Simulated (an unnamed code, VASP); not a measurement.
SiRu: VASP beside the unnamed code

```
Si Ru
1.0
     2.93692    0.00000    0.00000
     0.00000    2.93692    0.00000
     0.00000    0.00000    2.93692
Si Ru
1 1
Direct
  0.50000 0.50000 0.50000
  0.00000 0.00000 0.00000
```

Alike in both runs: functional PBE; k mesh 20 × 20 × 20; occupations fermi-dirac, width 0.15 eV; no spin polarisation.

The unnamed code relaxed the structure, and its values are those at the end. VASP's run is a single point on that final structure, the one shown.

|  | VASP | unnamed code |
| --- | --- | --- |
| version | VASP 6.6.1 | unnamed code |
| potentials or method | VASP PAW PBE potentials, release 64 (Si, Ru_pv) | scalar-relativistic, plane waves, PAW |
| plane-wave cutoff (eV) | 500 | 420 |
| valence electrons in the cell | 18 | 20 |

|  | VASP | unnamed code | unnamed code less VASP |
| --- | --- | --- | --- |
| gap on the k mesh at the Fermi level (eV) | none | none | - |
| pressure (GPa) | 0.0 | 0.0 | -0.01 |

A gap of «none» marks a metal or a gap that the smearing closes. With one functional, cell and mesh, what is left measures potentials, basis and numerics. VASP's potentials hold 18 valence electrons a cell and the unnamed code's 20, so a difference there can come from the potentials and not from the codes.

Cost of the runs:

- unnamed code: 9.2 s of wall time on 1 thread of an AMD EPYC 9R45 (Zen 5), started by `dft run input.yaml --threads 1 --pin off --max-ram 2560MiB --backend cpu --events-out ev --progress --plain --runs-dir out`.

Each time is that of a single run on a shared host, so it is rough. The unnamed code's time covers its whole relaxation, of 4 steps. The unnamed code was a development build. These times show the scale of the cost.
